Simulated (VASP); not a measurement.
A run of VASP 6.6.1:

INCAR

```
SYSTEM = In6As
PREC = Accurate
ENCUT = 500
EDIFF = 1E-6
ISMEAR = 0
SIGMA = 0.2
LREAL = .FALSE.
LASPH = .TRUE.
NELM = 120
ALGO = Normal
ISIF = 2
LWAVE = .FALSE.
LCHARG = .TRUE.
GGA = PE
LELF = .TRUE.
LVHAR = .TRUE.
NBANDS = 50
GGA_COMPAT = .FALSE.
```

File KPOINTS:

```
Automatic mesh
0
G
  3 3 3
  0 0 0
```

Contents of POSCAR:

```
In6As
1.0
    8.1839220326      0.0000000000      0.0000000000
    0.0000000000      8.1839220326      0.0000000000
    0.0000000000      0.0000000000      8.1839220326
In As
6 1
Direct
    0.1747818129      0.5000000000      0.5000000000
    0.8252181871      0.5000000000      0.5000000000
    0.5000000000      0.1747818129      0.5000000000
    0.5000000000      0.8252181871      0.5000000000
    0.5000000000      0.5000000000      0.1747818129
    0.5000000000      0.5000000000      0.8252181871
    0.5000000000      0.5000000000      0.5000000000
```

Potentials or basis: VASP PAW PBE potentials, release 64 (In_d, As).

Command:

```bash
$ cat potpaw_PBE.64/In_d/POTCAR potpaw_PBE.64/As/POTCAR > POTCAR
$ mpirun -np 1 vasp_std > vasp.out
```

Hardware: 1 thread of Intel Xeon 8481C (shared host).

Task: Estimate the wall time of this run.

Result: Run time: 3.3 min on 1 thread of Intel Xeon 8481C (shared host), peak memory 0.49 GiB. Counts: scf iterations 17, k points 4.
